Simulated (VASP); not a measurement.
A run of VASP 6.6.1:

INCAR

```
SYSTEM = ZrS2
PREC = Accurate
ENCUT = 400
EDIFF = 1E-6
ISMEAR = 0
SIGMA = 0.04
LREAL = .FALSE.
LASPH = .TRUE.
NELM = 120
ALGO = Normal
ISIF = 2
LWAVE = .FALSE.
LCHARG = .FALSE.
LDIPOL = .TRUE.
IDIPOL = 3
DIPOL = 0.5 0.5 0.623
NBANDS = 19
GGA_COMPAT = .FALSE.
NELMDL = -8
```

KPOINTS

```
Automatic mesh
0
G
  12 12 1
  0 0 0
```

File POSCAR:

```
ZrS2
1.0
    3.5855948459      0.0000000000      0.0000000000
   -1.7927974229      3.1052162243      0.0000000000
    0.0000000000      0.0000000000     23.7800000000
S Zr
2 1
Direct
    0.0000000000      0.0000000000      0.5617402919
    0.3333333333      0.6666666667      0.6838727751
    0.6666666667      0.3333333333      0.6228887399
```

Potentials or basis: VASP PAW LDA potentials, release 64 (S, Zr_sv).

Launch:

```sh
$ cat potpaw_LDA.64/S/POTCAR potpaw_LDA.64/Zr_sv/POTCAR > POTCAR
$ mpirun -np 1 vasp_std > vasp.out
```

Hardware: 1 thread of Intel Xeon 8481C, with other jobs on the host.

Estimate the wall time of this run.

Run time: 78 s on 1 thread of Intel Xeon 8481C, with other jobs on the host, peak memory 0.26 GiB. Counts: scf iterations 25, k points 19.
